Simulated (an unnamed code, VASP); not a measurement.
# Two plane-wave programs on LiH

```
Li H
1.0
     2.76362    0.00000    0.00000
     0.00000    2.76362    0.00000
     0.00000    0.00000    2.76362
Li H
1 1
Direct
  0.00000 0.00000 0.00000
  0.50000 0.50000 0.50000
```

Alike in both runs: task single point; functional PBE; k mesh 6 × 6 × 6; occupations gaussian, width 0.1 eV; no spin polarisation.

|  | VASP | unnamed code |
| --- | --- | --- |
| version | VASP 6.6.1 | unnamed code |
| potentials or method | VASP PAW PBE potentials, release 64 (Li_sv, H), cutoff 750 eV | scalar-relativistic, plane waves, PAW |
| valence electrons in the cell | 4 | 4 |

|  | VASP | unnamed code | unnamed code less VASP |
| --- | --- | --- | --- |
| gap on the k mesh at the Fermi level (eV) | 0.81 | 0.80 | -0.007 |
| least direct gap on the mesh (eV) | 3.97 | 3.97 | +0.003 |
| pressure (GPa) | -6.4 | -6.3 | +0.11 |

With one functional, cell and mesh, what is left measures potentials, basis and numerics.

Run times:

|  | VASP | unnamed code |
| --- | --- | --- |
| wall time | not given | 1.2 s |
| run on | 1 core | 1 thread |
| processor | Intel Xeon Platinum 8259CL (Skylake/Cascade Lake) | not recorded |
| launch command | `mpirun -np 1 vasp_std > vasp.out` | `dft run input.yaml --threads 1 --pin off --max-ram 1331MiB --backend cpu --events-out ev --progress --plain --runs-dir out` |

Each time is that of a single run on a shared host, so it is rough. A run may also have computed things that aren't shown. The unnamed code was a development build. These times show the scale of the cost.
